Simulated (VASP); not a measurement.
# HgTe (P3_121) in VASP: a series of runs, part 2 of 2

VASP 6.6.1. Earlier steps stand in the parts before.

## (3) Single point, PBEsol

This run uses another cell than the first one, of 29.86 Å³/atom, 0.979 times its volume.

INCAR

```
ALGO = Normal
EDIFF = 1E-7
ENCUT = 520
GGA = PS
ISIF = 2
ISMEAR = 0
LASPH = T
LCHARG = F
LREAL = F
LWAVE = F
NBANDS = 36
NELM = 80
PREC = Accurate
SIGMA = 0.02
```

KPOINTS

```
k-points
0
Gamma
  12 12 4
```

POSCAR

```
HgTe
1.0
    4.5129127516      0.0000000000      0.0000000000
   -2.2564563758      3.9082970879      0.0000000000
    0.0000000000      0.0000000000     10.1563178308
Hg Te
3 3
Direct
    0.3556896551      0.3556896551      0.0000000000
    0.0000000000      0.6443103449      0.6666666667
    0.6443103449      0.0000000000      0.3333333333
    0.4587185872      0.4587185872      0.5000000000
    0.0000000000      0.5412814128      0.1666666667
    0.5412814128      0.0000000000      0.8333333333
```

Potentials or basis: VASP PAW PBE potentials, release 64 (Hg, Te).

On the command line:

```console
$ cat potpaw_PBE.64/Hg/POTCAR potpaw_PBE.64/Te/POTCAR > POTCAR
$ mpirun -np 1 vasp_std > vasp.out
```

OUTCAR:

```text
EDIFF = 1E-7
   ENCUT = 520
   GGA = PS
   ISIF = 2
   ISMEAR = 0
   LASPH = T
   LREAL = F
   NELM = 80
   PREC = Accurate

 ion  position               nearest neighbor table
   1  0.356  0.356  0.000-   6 2.74   5 2.74   6 3.10   5 3.10   5 3.61   6 3.61
   2  0.000  0.644  0.667-   6 2.74   4 2.74   6 3.10   4 3.10   6 3.61   4 3.61
   3  0.644  0.000  0.333-   5 2.74   4 2.74   5 3.10   4 3.10   5 3.61   4 3.61
   4  0.459  0.459  0.500-   3 2.74   2 2.74   3 3.10   2 3.10   2 3.61   3 3.61
   5  0.000  0.541  0.167-   3 2.74   1 2.74   3 3.10   1 3.10   3 3.61   1 3.61
   6  0.541  0.000  0.833-   2 2.74   1 2.74   2 3.10   1 3.10   2 3.61   1 3.61

  LATTYP: Found a hexagonal cell.
 ALAT       =     4.5129127516
 C/A-ratio  =     2.2505017025

  Lattice vectors:

 A1 = (   4.5129127516,   0.0000000000,   0.0000000000)
 A2 = (  -2.2564563758,   3.9082970879,   0.0000000000)
 A3 = (   0.0000000000,   0.0000000000,  10.1563178308)

Analysis of symmetry for initial positions (statically):
=====================================================================
 Subroutine PRICEL returns:
 Original cell was already a primitive cell.

 Routine SETGRP: Setting up the symmetry group for a
[... 177 lines left out ...]
  energy without entropy =      -12.88612792  energy(sigma->0) =      -12.88612792

 E-fermi :   4.0766     XC(G=0):  -9.7260

 val. band max:        3.9875693751   @ k =   0.0000   0.0000   0.5000
 cond. band min:       4.3244774761   @ k =   0.0000   0.0000   0.0000
 fundamental gap:      0.3369081011
 Fermi energy:         4.0765636691

 k-point     1 :       0.0000    0.0000    0.0000
  band No.  band energies     occupation
      1      -8.3260      2.00000
      2      -7.3950      2.00000
      3      -7.3950      2.00000
      4      -3.4901      2.00000
      5      -3.4901      2.00000
      6      -3.2407      2.00000
[... 925 lines left out ...]
     35       9.0477      0.00000
     36       9.6328      0.00000

 [... further k-points ...]
[... 5 lines left out ...]
  --------------------------------------------------------------------------------------
  -------------------------------------------------------------------------------------
  Total        0.1953331      0.1953331      0.2113499     -0.0000000      0.0000000      0.0000000
  in kB        1.7470517      1.7470517      1.8903045     -0.0000000      0.0000000      0.0000000
  external PRESSURE =       1.7948026 kB  Pullay stress =       0.0000000 kB

 VOLUME and BASIS-vectors are now :
 -----------------------------------------------------------------------------
  energy-cutoff  :      520.00
  volume of cell :      179.14
      direct lattice vectors                 reciprocal lattice vectors
     4.512912752  0.000000000  0.000000000     0.221586380  0.127932956  0.000000000
    -2.256456376  3.908297088  0.000000000     0.000000000  0.255865912  0.000000000
     0.000000000  0.000000000 10.156317831     0.000000000  0.000000000  0.098460881

 POSITION                                       TOTAL-FORCE (eV/Angst)
 -----------------------------------------------------------------------------------
      0.80260      1.39014      0.00000         0.005465      0.009467      0.000000
     -1.45386      2.51816      6.77088         0.005465     -0.009467      0.000000
      2.90772      0.00000      3.38544        -0.010931     -0.000000     -0.000000
      1.03508      1.79281      5.07816        -0.016107     -0.027898      0.000000
     -1.22138      2.11549      1.69272        -0.016107      0.027898      0.000000
      2.44276      0.00000      8.46360         0.032214     -0.000000      0.000000
 -----------------------------------------------------------------------------------
    total drift:                                0.000002      0.000003     -0.000000

  FREE ENERGIE OF THE ION-ELECTRON SYSTEM (eV)
  ---------------------------------------------------
  free  energy   TOTEN  =       -12.8861279166 eV

  energy  without entropy=      -12.8861279166  energy(sigma->0) =      -12.88612792
```

OSZICAR:

```text
N       E                     dE             d eps       ncg     rms          rms(c)
DAV:   1     0.356262999765E+03    0.35626E+03   -0.23919E+04  4968   0.132E+03
DAV:   2     0.703556999268E+01   -0.34923E+03   -0.33713E+03  5312   0.306E+02
DAV:   3    -0.133375634623E+02   -0.20373E+02   -0.20168E+02  5952   0.721E+01
DAV:   4    -0.136264674526E+02   -0.28890E+00   -0.28842E+00  5908   0.744E+00
DAV:   5    -0.136304239163E+02   -0.39565E-02   -0.39564E-02  5572   0.917E-01    0.131E+01
DAV:   6    -0.129141091028E+02    0.71631E+00   -0.18688E+00  5492   0.120E+01    0.104E+01
DAV:   7    -0.128957413097E+02    0.18368E-01   -0.55425E-01  5380   0.333E+00    0.304E+00
DAV:   8    -0.128865937609E+02    0.91475E-02   -0.70268E-02  5300   0.211E+00    0.104E+00
DAV:   9    -0.128862977730E+02    0.29599E-03   -0.71173E-03  5428   0.658E-01    0.208E-01
DAV:  10    -0.128861213424E+02    0.17643E-03   -0.76330E-04  5432   0.246E-01    0.404E-02
DAV:  11    -0.128861353242E+02   -0.13982E-04   -0.23540E-04  5564   0.964E-02    0.620E-02
DAV:  12    -0.128861274906E+02    0.78335E-05   -0.41544E-05  5356   0.522E-02    0.223E-02
DAV:  13    -0.128861288972E+02   -0.14065E-05   -0.10948E-05  5428   0.150E-02    0.421E-02
DAV:  14    -0.128861277757E+02    0.11214E-05   -0.35039E-06  5252   0.136E-02    0.132E-02
DAV:  15    -0.128861279624E+02   -0.18667E-06   -0.80315E-07  5036   0.355E-03    0.387E-03
DAV:  16    -0.128861279166E+02    0.45753E-07   -0.19534E-08  2780   0.743E-04
   1 F= -.12886128E+02 E0= -.12886128E+02  d E =-.493195E-13
```

Wall time 9.3 min (1 thread of Intel Xeon 6975P-C, shared host); peak memory 0.55 GiB.

What came out:

- Free energy: -12.8861 eV
- Pressure: 0.2 GPa
- Largest force: 0.032 eV/Å
- Band gap on the k mesh: 0.34 eV, indirect (least direct gap 0.56 eV)

Forces in eV/Å, atoms in the order of the input:
```
Hg   0.005  0.009  0.000
Hg   0.005 -0.009  0.000
Hg  -0.011  0.000  0.000
Te  -0.016 -0.028  0.000
Te  -0.016  0.028  0.000
Te   0.032  0.000  0.000
```

Levels at points of the mesh, in eV from the valence-band top:
| k point | band 25 | band 26 | band 27 | band 28 | band 29 | band 30 |
| --- | --- | --- | --- | --- | --- | --- |
| (0.00, 0.00, 0.00) | -0.25 | -0.25 | -0.22 | 0.34 | 2.05 | 2.05 |
| (0.50, 0.00, 0.00) | -1.56 | -1.18 | -0.97 | 0.47 | 1.24 | 1.66 |
| (0.00, 0.00, 0.50) | -0.29 | -0.29 | 0.00 | 1.33 | 1.33 | 1.99 |
| (0.50, 0.00, 0.50) | -2.08 | -1.24 | -0.99 | 0.79 | 1.28 | 2.36 |

Caveat: the PAW data sets were made with another functional, which shifts forces and pressure a little; spin-orbit coupling is left out, which moves the levels of the heavy elements.

## (4) Single point, PBEsol

This run uses another cell than the first one, of 29.86 Å³/atom, 0.979 times its volume.

INCAR

```
SYSTEM = HgTe
PREC = Accurate ; ENCUT = 520
EDIFF = 1E-7 ; ISMEAR = 0
SIGMA = 0.02 ; LREAL = .False.
LASPH = .True. ; NELM = 100
ALGO = Normal ; ISIF = 2
LWAVE = .False. ; LCHARG = .False.
GGA = PS ; NBANDS = 36
```

KPOINTS

```
Automatic mesh
0
Gamma
  12 12 4
  0 0 0
```

POSCAR is that of step 3.

Potentials or basis: VASP PAW PBE potentials, release 64 (Hg, Te).

On the command line:

```console
$ cat potpaw_PBE.64/Hg/POTCAR potpaw_PBE.64/Te/POTCAR > POTCAR
$ mpirun -np 1 vasp_std > vasp.out
```

OUTCAR:

```text
SYSTEM = HgTe
   PREC = Accurate
   ENCUT = 520
   EDIFF = 1E-7
   ISMEAR = 0
   LREAL = .False.
   LASPH = .True.
   NELM = 100
   ISIF = 2
   GGA = PS

 ion  position               nearest neighbor table
   1  0.356  0.356  0.000-   6 2.74   5 2.74   6 3.10   5 3.10   5 3.61   6 3.61
   2  0.000  0.644  0.667-   6 2.74   4 2.74   6 3.10   4 3.10   6 3.61   4 3.61
   3  0.644  0.000  0.333-   5 2.74   4 2.74   5 3.10   4 3.10   5 3.61   4 3.61
   4  0.459  0.459  0.500-   3 2.74   2 2.74   3 3.10   2 3.10   2 3.61   3 3.61
   5  0.000  0.541  0.167-   3 2.74   1 2.74   3 3.10   1 3.10   3 3.61   1 3.61
   6  0.541  0.000  0.833-   2 2.74   1 2.74   2 3.10   1 3.10   2 3.61   1 3.61

  LATTYP: Found a hexagonal cell.
 ALAT       =     4.5129127516
 C/A-ratio  =     2.2505017025

  Lattice vectors:

 A1 = (   4.5129127516,   0.0000000000,   0.0000000000)
 A2 = (  -2.2564563758,   3.9082970879,   0.0000000000)
 A3 = (   0.0000000000,   0.0000000000,  10.1563178308)

Analysis of symmetry for initial positions (statically):
=====================================================================
 Subroutine PRICEL returns:
 Original cell was already a primitive cell.

 Routine SETGRP: Setting up the symmetry group for a
 hexagonal supercell.

 Subroutine GETGRP returns: Found  6 space group operations
 (whereof  2 operations were pure point group operations)
 out of a pool of 24 trial point group operations.

The static configuration has the point symmetry C_2 .
 The point group associated with its full space group is D_3 .

Analysis of symmetry for dynamics (positions and initial velocities):
=====================================================================
 Subroutine PRICEL returns:
 Original cell was already a primitive cell.

 Routine SETGRP: Setting up the symmetry group for a
 hexagonal supercell.
[... 128 lines left out ...]
   EFERMI =   0.00;   METHOD = LEGACY
   ISMEAR =     0;   SIGMA  =   0.02  broadening in eV -4-tet -1-fermi 0-gaus
   EFERMI_NEDOS =   21; number of points for ismear=-14 and -15
   IALGO  =     38    algorithm
   IMIX   =      4    mixing-type and parameters
     AMIX     =   0.40;   BMIX     =  1.00
     AMIX_MAG =   1.60;   BMIX_MAG =  1.00
  volume/ion in A,a.u.               =      29.86       201.48
  Fermi-wavevector in a.u.,A,eV,Ry     =   1.097689  2.074331 16.393935  1.204920
  Thomas-Fermi vector in A             =   2.234053
   LORBIT       =      0    0 simple, 1 ext, 2 COOP (PROOUT), +10 PAW based schemes
   GGA     = PS    functional components
   LHFCALC =     F    Hartree Fock is set to
   AEXX    =    0.0000 exact exchange contribution
   IVDW    =     0    specifies the selected vdW correction
   LEPSILON=     F    determine dielectric tensor
   LRPA    =     F    only Hartree local field effects (RPA)
 non-spin polarized calculation
 Gauss-broadening in eV      SIGMA  =   0.02
  energy-cutoff  :      520.00
  volume of cell :      179.14
 maximum number of plane-waves:      4891
 NGX is ok and might be reduce to    36
   NGX = 17   NGY = 17   NGZ = 37

 number of electron      54.0000001 magnetization

 Free energy of the ion-electron system (eV)
  ---------------------------------------------------
  ext. energy  EPLUGINS =         0.00000000
  ---------------------------------------------------
  free energy    TOTEN  =       -12.88612792 eV

  energy without entropy =      -12.88612792  energy(sigma->0) =      -12.88612792

 E-fermi :   4.0766     XC(G=0):  -9.7260

 val. band max:        3.9875693751   @ k =   0.0000   0.0000   0.5000
 cond. band min:       4.3244774761   @ k =   0.0000   0.0000   0.0000
 fundamental gap:      0.3369081011
 Fermi energy:         4.0765636691

 k-point     1 :       0.0000    0.0000    0.0000
  band No.  band energies     occupation
      1      -8.3260      2.00000
      2      -7.3950      2.00000
      3      -7.3950      2.00000
      4      -3.4901      2.00000
      5      -3.4901      2.00000
      6      -3.2407      2.00000
[... 925 lines left out ...]
     35       9.0477      0.00000
     36       9.6328      0.00000

 [... further k-points ...]
[... 5 lines left out ...]
  --------------------------------------------------------------------------------------
  -------------------------------------------------------------------------------------
  Total        0.1953331      0.1953331      0.2113499     -0.0000000      0.0000000      0.0000000
  in kB        1.7470517      1.7470517      1.8903045     -0.0000000      0.0000000      0.0000000
  external PRESSURE =       1.7948026 kB  Pullay stress =       0.0000000 kB

 VOLUME and BASIS-vectors are now :
 -----------------------------------------------------------------------------
  energy-cutoff  :      520.00
  volume of cell :      179.14
      direct lattice vectors                 reciprocal lattice vectors
     4.512912752  0.000000000  0.000000000     0.221586380  0.127932956  0.000000000
    -2.256456376  3.908297088  0.000000000     0.000000000  0.255865912  0.000000000
     0.000000000  0.000000000 10.156317831     0.000000000  0.000000000  0.098460881

 POSITION                                       TOTAL-FORCE (eV/Angst)
 -----------------------------------------------------------------------------------
      0.80260      1.39014      0.00000         0.005465      0.009467      0.000000
     -1.45386      2.51816      6.77088         0.005465     -0.009467      0.000000
      2.90772      0.00000      3.38544        -0.010931     -0.000000     -0.000000
      1.03508      1.79281      5.07816        -0.016107     -0.027898      0.000000
     -1.22138      2.11549      1.69272        -0.016107      0.027898      0.000000
      2.44276      0.00000      8.46360         0.032214     -0.000000      0.000000
 -----------------------------------------------------------------------------------
    total drift:                                0.000002      0.000003     -0.000000

  FREE ENERGIE OF THE ION-ELECTRON SYSTEM (eV)
  ---------------------------------------------------
  free  energy   TOTEN  =       -12.8861279166 eV

  energy  without entropy=      -12.8861279166  energy(sigma->0) =      -12.88612792
```

Run time: 9.3 min. Hardware: 1 thread of Intel Xeon 6975P-C, shared host; peak memory 0.55 GiB.

What came out:

```
Free energy            : -12.8861 eV
Pressure               : 0.2 GPa
Largest force          : 0.032 eV/Å
Band gap on the k mesh : 0.34 eV, indirect (least direct gap 0.56 eV)
```

Forces in eV/Å, atoms in the order of the input:
```
Hg   0.005  0.009  0.000
Hg   0.005 -0.009  0.000
Hg  -0.011  0.000  0.000
Te  -0.016 -0.028  0.000
Te  -0.016  0.028  0.000
Te   0.032  0.000  0.000
```

Levels at points of the mesh, in eV from the valence-band top:
```tsv
k point	band 24	band 25	band 26	band 27	band 28	band 29	band 30	band 31
(0.00, 0.00, 0.00)	-1.21	-0.25	-0.25	-0.22	0.34	2.05	2.05	3.22
(0.50, 0.00, 0.00)	-2.30	-1.56	-1.18	-0.97	0.47	1.24	1.66	2.74
(0.00, 0.00, 0.50)	-1.26	-0.29	-0.29	0.00	1.33	1.33	1.99	2.69
(0.50, 0.00, 0.50)	-2.09	-2.08	-1.24	-0.99	0.79	1.28	2.36	2.86
```

Caveat: the PAW data sets were made with another functional, which shifts forces and pressure a little; spin-orbit coupling is left out, which moves the levels of the heavy elements.
